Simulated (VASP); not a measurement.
Wanted: the native input for a VASP 6.6.1 run.

```
Task                   : single point
Functional             : PBE
Potentials or basis    : VASP PAW PBE potentials, release 64 (Cs_sv, Sc_sv)
Cutoff                 : 500 eV
k mesh                 : 3 × 3 × 3
Occupations            : gaussian, width 0.2 eV
Spin                   : no spin polarisation
Dipole correction      : no
Further INCAR settings : ALGO = Normal; EDIFF = 1e-06; NBANDS = 32
```

The structure of Cs3Sc2 lies in POSCAR:

```
Cs3Sc2
1.0
    7.6635047101      0.0000000000      0.0000000000
   -3.8317523550      6.6367897609      0.0000000000
    0.0000000000      0.0000000000      5.9714570035
Cs Sc
3 2
Direct
    0.1614615306      0.8385384694      1.0203806316
    0.1614615306      0.3229230612      1.0203806316
    0.6770769388      0.8385384694      1.0203806316
    0.6666666667      0.3333333333      0.5215132587
    0.3333333333      0.6666666667      0.5235384065
```

The cell was generated, and may not be a known phase.

These files were run (other wordings do the same):

INCAR

```
SYSTEM = Cs3Sc2
PREC = Accurate
ENCUT = 500
EDIFF = 1E-6
ISMEAR = 0
SIGMA = 0.2
LREAL = .FALSE.
LASPH = .TRUE.
NELM = 120
ALGO = Normal
ISIF = 2
LWAVE = .FALSE.
LCHARG = .FALSE.
GGA = PE
NBANDS = 32
GGA_COMPAT = .FALSE.
```

KPOINTS

```
regular mesh
0
G
  3 3 3
  0 0 0
```

Potentials or basis: VASP PAW PBE potentials, release 64 (Cs_sv, Sc_sv).

The run is started by

```bash
$ cat potpaw_PBE.64/Cs_sv/POTCAR potpaw_PBE.64/Sc_sv/POTCAR > POTCAR
$ mpirun -np 1 vasp_std > vasp.out
```

Results of the run:

```
Pressure               : 0.1 GPa
Largest force          : 0.050 eV/Å
Band gap on the k mesh : zero (an odd number of electrons rules out a gap without spin polarisation)
```

Caveat: spin-orbit coupling is left out, which moves the levels of the heavy elements.

Wall time 2.1 min on 1 thread of Intel Xeon 8481C, with other jobs on the host, peak memory 0.4 GiB.
